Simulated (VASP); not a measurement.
Runs of VASP 6.6.1 on Na. The structure is that of space group Im-3m (No. 229), or close to it. The cells are those of the table. 

```tsv
task	cell	gap on the mesh (eV)	pressure (GPa)
relaxation of cell and atoms	relaxed to 300 GPa from a = 2.098 Å, angles 109.5°, 1 atom	none	300.0
relaxation of cell and atoms	relaxed to 120 GPa from a = 2.206 Å, angles 109.5°, 1 atom	none	120.0
single point	a = 2.098 Å, angles 109.5°, 1 atom	none	302.7
single point	a = 2.206 Å, angles 109.5°, 1 atom	none	(a)
relaxation of cell and atoms	relaxed to 400 GPa from a = 2.023 Å, angles 109.5°, 1 atom	none	400.0
```

Alike in all rows: level PBEsol; potentials or basis VASP PAW PBE potentials, release 64 (Na_pv); no spin polarisation; k mesh 22 × 22 × 22; cutoff (eV) 500; smearing gaussian 0.1 eV.

Task: Estimate the missing entries.

Result: (a) 201.9.

Caveats: the PAW data sets were made with another functional, which shifts forces and pressure a little; the cell is relaxed towards a set pressure, so the run minimises the enthalpy, not the energy (at least some runs); atoms lie so close that the PAW spheres overlap strongly, which falsifies energies and pressures (at least some runs); the cell stands under pressure (at least some runs).

A gap of «none» marks levels without a gap at the run's occupations.

Wall-clock times: PBEsol single point (2 runs), 9.4 to 11 s each; PBEsol cell relaxation (3 runs), 17 to 70 s each. They ran on one MPI rank of AMD EPYC (Zen 3) or Intel Xeon 8481C. Launch command: `mpirun -np 1 vasp_std > vasp.out`. Each time covers all that its run computed. The hosts were shared, so the times are rough.
